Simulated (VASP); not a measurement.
Here is a VASP 6.6.1 calculation.

File INCAR:

```
SYSTEM = ZrO2
PREC     = Accurate       ! precision mode
ENCUT    = 520            ! plane-wave cutoff, eV
EDIFF    = 1E-7           ! SCF threshold, eV
ISMEAR   = -1             ! smearing method
SIGMA    = 0.02           ! smearing width, eV
LREAL    = .False.        ! projectors in reciprocal space
LASPH    = .True.         ! aspherical terms in the spheres
NELM     = 120            ! most SCF steps
ALGO     = Normal         ! electronic algorithm
ISIF     = 2              ! what is computed and relaxed
LWAVE    = .False.        ! write WAVECAR
LCHARG   = .False.        ! write CHGCAR
GGA      = PE             ! functional
IBRION   = 2              ! ionic algorithm
NSW      = 80             ! ionic steps
EDIFFG   = -0.02          ! ionic threshold
GGA_COMPAT= .False.      
NELMIN   = 4
```

KPOINTS

```
Automatic mesh
0
Gamma
  8 8 6
  0 0 0
```

POSCAR

```
ZrO2
1.0
    3.6666296707      0.0000000000      0.0000000000
    0.0000000000      3.6666296707      0.0000000000
    0.0000000000      0.0000000000      5.2785355817
Zr O
2 4
Direct
    0.0000000000      0.0000000000      0.0000000000
    0.5000000000      0.5000000000      0.5000000000
    0.0000000000      0.5000000000      0.2011907693
    0.0000000000      0.5000000000      0.7011907693
    0.5000000000      0.0000000000      0.2988092307
    0.5000000000      0.0000000000      0.7988092307
```

Potentials or basis: VASP PAW PBE potentials, release 64 (Zr_sv, O).

Run with:

```console
$ cat potpaw_PBE.64/Zr_sv/POTCAR potpaw_PBE.64/O/POTCAR > POTCAR
$ mpirun -np 1 vasp_std > vasp.out
```

Q: Estimate the energy gained by relaxing.

A: 5.2 meV/atom.

Q: Estimate the band gap on the k mesh.

A: 3.82 eV (least direct gap 3.96 eV).

The path:
```csv
step,energy change (eV),largest force (eV/Å),pressure (GPa)
1,0.0000,0.2491,-7.11
2,-0.0110,0.2064,-6.64
3,-0.0300,0.0512,-5.04
4,-0.0310,0.0084,-4.48
```

A k mesh can miss the band edges.

Timing: the PBE relaxation behind this (6 atoms in its input) took 5.4 min (wall time) on one MPI rank of AMD EPYC 9755. The host was shared with other jobs, which can slow a run.
